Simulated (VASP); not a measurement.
The system is Te2Mo.

```
Te Mo
1.0
     3.55666    0.00000    0.00000
    -1.77833    3.08016    0.00000
     0.00000    0.00000   14.71835
Te Mo
4 2
Cartesian
  0.0000 2.0534 9.2678
  1.7783 1.0267 1.9086
  1.7783 1.0267 5.4506
  0.0000 2.0534 12.8098
  0.0000 2.0534 3.6796
  1.7783 1.0267 11.0388
```

This cell differs from its parent crystal: strain along c alone, the other axes held: -4.0 %.

```yaml
Program: VASP 6.6.1
Task: relaxation of the atoms
Functional: PBE
Potentials_or_basis: VASP PAW PBE potentials, release 64 (Te, Mo_sv)
Cutoff: 520 eV
k_mesh: 12 × 12 × 2
Occupations: gaussian, width 0.02 eV
Spin: no spin polarisation
```

At the start: pressure 2.2 GPa; volume 26.87 Å³/atom.

Problem. Where does the relaxation end?

Solution. Over 3 steps the energy falls by 6.2 meV/atom at a fixed cell; space group P6_3/mmc (No. 194, to 0.1 Å) before and after.

The path:
| step | energy change (eV) | largest force (eV/Å) | pressure (GPa) |
| --- | --- | --- | --- |
| 1 | 0.0000 | 0.5187 | 2.22 |
| 2 | -0.0337 | 0.1613 | 0.81 |
| 3 | -0.0375 | 0.0050 | 0.15 |

Final structure:
```
Te Mo
1.0
     3.55666    0.00000    0.00000
    -1.77833    3.08016    0.00000
     0.00000    0.00000   14.71835
Te Mo
4 2
Direct
  0.33333 0.66667 0.62714
  0.66667 0.33333 0.12714
  0.66667 0.33333 0.37286
  0.33333 0.66667 0.87286
  0.33333 0.66667 0.25000
  0.66667 0.33333 0.75000
```

Caveat: the cell differs from its parent crystal (strain along c alone, the other axes held: -4.0 %); this functional lacks dispersion, which binds layers or chains, so the pressure and a relaxed spacing across them are unreliable.

The PBE relaxation behind this (6 atoms in its input) took 1.8 min of wall time on 2 MPI ranks of AMD EPYC 9R45 (Zen 5). Launch command: `mpirun -np 2 vasp_std > vasp.out`. The host was shared with other jobs, which can slow a run.
